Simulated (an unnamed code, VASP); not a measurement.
**One calculation of SnMo, two programs**

The input INCAR:

```
SYSTEM = SnMo
ALGO = Normal
EDIFF = 1E-7
EDIFFG = -0.04
ENCUT = 600
GGA = PE
IBRION = 2
ISIF = 3
ISMEAR = 0
LASPH = .TRUE.
LCHARG = .FALSE.
LREAL = .FALSE.
LWAVE = .FALSE.
NELM = 100
NSW = 90
PREC = Accurate
SIGMA = 0.1
```

The input KPOINTS:

```
k-points
0
G
  6 6 6
  0 0 0
```

File POSCAR:

```
SnMo
1.0
    0.0000000000      2.9243135600      2.9243135600
    2.9243135600      0.0000000000      2.9243135600
    2.9243135600      2.9243135600      0.0000000000
Sn Mo
1 1
Direct
    0.7500000000      0.7500000000      0.7500000000
    0.0000000000      0.0000000000      0.0000000000
```

Input for the unnamed code:

```yaml
crystal:
  lattice:
    - [0.0, 2.92431356, 2.92431356]
    - [2.92431356, 0.0, 2.92431356]
    - [2.92431356, 2.92431356, 0.0]
  atoms:
    - { symbol: Sn, position: [0.75, 0.75, 0.75] }
    - { symbol: Mo, position: [0.0, 0.0, 0.0] }
basis:
  ecutwfc: 420
kpoints:
  mp_grid: { grid: [6, 6, 6] }
hamiltonian:
  xc: pbe
scf:
  occupations: { method: gaussian, width: 0.1 }
  lower_state_search: "off"
output:
  forces: true
  stress: true
  eigenvalues: true
relax:
  adjacent_minimum: "off"
  f_tol: 0.04
  max_steps: 70
  cell: { stress_tol: 0.4 }
```

Change from the starting cell: species swapped into the BeTe type (F-43m, No. 216).

Alike in both runs: task relaxation of cell and atoms; functional PBE; k mesh 6 × 6 × 6; occupations gaussian, width 0.1 eV; no spin polarisation.

|  | VASP | unnamed code |
| --- | --- | --- |
| version | VASP 6.6.1 | unnamed code |
| potentials or method | VASP PAW PBE potentials, release 64 (Sn_d, Mo_sv), cutoff 600 eV | scalar-relativistic, plane waves, PAW |
| valence electrons in the cell | 28 | 28 |

|  | VASP | unnamed code | unnamed code less VASP |
| --- | --- | --- | --- |
| gap on the k mesh at the Fermi level, each at its own relaxed structure (eV) | none | none | - |
| relaxed volume (Å³/atom) | 29.34 | 29.20 | -0.141 |
| relaxed cell length with the largest relative difference (Å) | 4.362 | 4.355 | -0.0070 |

A gap of «none» marks a metal or a gap that the smearing closes.

Noted on VASP's run: the volume moved by over 15 %.

Run times:

|  | unnamed code | VASP |
| --- | --- | --- |
| wall time | 7.3 s | not given |
| run on | 1 thread | 1 core |
| processor | Arm Neoverse V1 | AMD EPYC 7R13 |
| launch command | `dft run input.yaml --threads 1 --pin off --max-ram 2560MiB --backend cpu --events-out ev --progress --plain --runs-dir out` | `mpirun -np 1 vasp_std > vasp.out` |

Each time is that of a single run on a host shared with other jobs, which can slow it. The unnamed code's time covers its whole relaxation, of 4 steps. The unnamed code was a development build. These times show the scale of the cost.
